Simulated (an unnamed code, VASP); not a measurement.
**Two plane-wave programs on AlGa3P4**

```
Al Ga P
1.0
     3.91183    0.00002   -0.00129
     0.00000    3.91093    0.00091
    -0.00139    0.00316   10.92909
Al Ga P
1 3 4
Cartesian
  1.9548 1.9568 5.4642
  -0.0010 0.0017 8.1968
  1.9565 1.9564 0.0002
  -0.0015 0.0002 2.7323
  1.9553 0.0042 9.5632
  0.0007 1.9557 1.3660
  1.9547 0.0011 4.1052
  -0.0007 1.9570 6.8232
```

Change from the starting cell: cell x1, atoms moved at random (sigma 0.05 Å) and cell strained at random (1.5 %), then relaxed without symmetry.

Alike in both runs: functional PBE; k mesh 4 × 4 × 2; occupations gaussian, width 0.1 eV; no spin polarisation.

The unnamed code relaxed the structure, and its values are those at the end. VASP's run is a single point on that final structure, the one shown.

|  | VASP | unnamed code |
| --- | --- | --- |
| version | VASP 6.6.1 | unnamed code |
| potentials or method | VASP PAW PBE potentials, release 64 (Al, Ga_d, P) | scalar-relativistic, plane waves, PAW |
| plane-wave cutoff (eV) | 520 | 420 |
| valence electrons in the cell | 62 | 62 |

```csv
,VASP,unnamed code,unnamed code less VASP
gap on the k mesh at the Fermi level (eV),1.57,1.58,+0.002
least direct gap on the mesh (eV),1.63,1.63,+0.002
pressure (GPa),0.0,0.0,+0.03
```

How long it took:

|  | unnamed code | VASP |
| --- | --- | --- |
| wall time | 25 s | not given |
| run on | 4 threads | 1 core |
| processor | Intel Xeon Platinum 8259CL (Skylake/Cascade Lake) | AMD EPYC 9R45 (Zen 5) |
| launch command | `dft run input.yaml --threads 4 --pin off --max-ram 8192MiB --backend cpu --events-out ev --progress --plain --runs-dir out` | `mpirun -np 1 vasp_std > vasp.out` |

Each run was timed once on a host shared with other jobs, which can slow it. The unnamed code's time covers its whole relaxation, of 5 steps. The unnamed code was a development build.
